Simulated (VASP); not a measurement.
A run of VASP 6.6.1 is set up as follows.

File POSCAR:

```
GaN
1.0
    3.1432633348      0.0000000000      0.0000000000
   -1.5716316674      2.7221458987      0.0000000000
    0.0000000000      0.0000000000      5.1190132553
Ga N
2 2
Direct
    0.6666666667      0.3333333333      0.4991458256
    0.3333333333      0.6666666667      0.9991458256
    0.6666666667      0.3333333333      0.8758541744
    0.3333333333      0.6666666667      0.3758541744
```

INCAR.step1

```
ALGO = Normal ; EDIFF = 1E-4
ENCUT = 520 ; GGA = PE
ISMEAR = 0 ; LASPH = T
LCHARG = F ; LREAL = F
LWAVE = T ; NBANDS = 26
NELM = 60 ; PREC = Accurate
SIGMA = 0.02
```

Contents of INCAR.step2:

```
ALGO = Normal ; EDIFF = 1E-6
ENCUT = 520 ; ISIF = 2
ISMEAR = 0 ; ISTART = 1
LASPH = T ; LCHARG = F
LMIXTAU = T ; LREAL = F
LWAVE = F ; METAGGA = R2SCAN
NBANDS = 26 ; NELM = 60
PREC = Accurate ; SIGMA = 0.02
```

File KPOINTS:

```
k-points
0
Gamma
  12 12 6
```

Potentials or basis: VASP PAW PBE potentials, release 64 (Ga_d, N).

Launch:

```sh
$ cat potpaw_PBE.64/Ga_d/POTCAR potpaw_PBE.64/N/POTCAR > POTCAR
$ cp INCAR.step1 INCAR
$ mpirun -np 1 vasp_std > vasp.out
$ cp INCAR.step2 INCAR
$ mpirun -np 1 vasp_std > vasp.out
```

Question: What does it give for the band gap on the k mesh?

Answer: 2.61 eV.

Question: Estimate the largest force.

Answer: 0.007 eV/Å.

Question: Predict the pressure.

Answer: 9.3 GPa.

Stress tensor (GPa, compression positive):
```
9.34 0.00 0.00
0.00 9.34 0.00
0.00 0.00 9.11
```

Caveat: the cell stands under pressure; the PAW data sets were made with another functional, which shifts forces and pressure a little.

The r2SCAN single point behind this (4 atoms in its input) took 98 s of wall time on one MPI rank of Intel Xeon 6975P-C (Granite Rapids). The host was shared with other jobs.
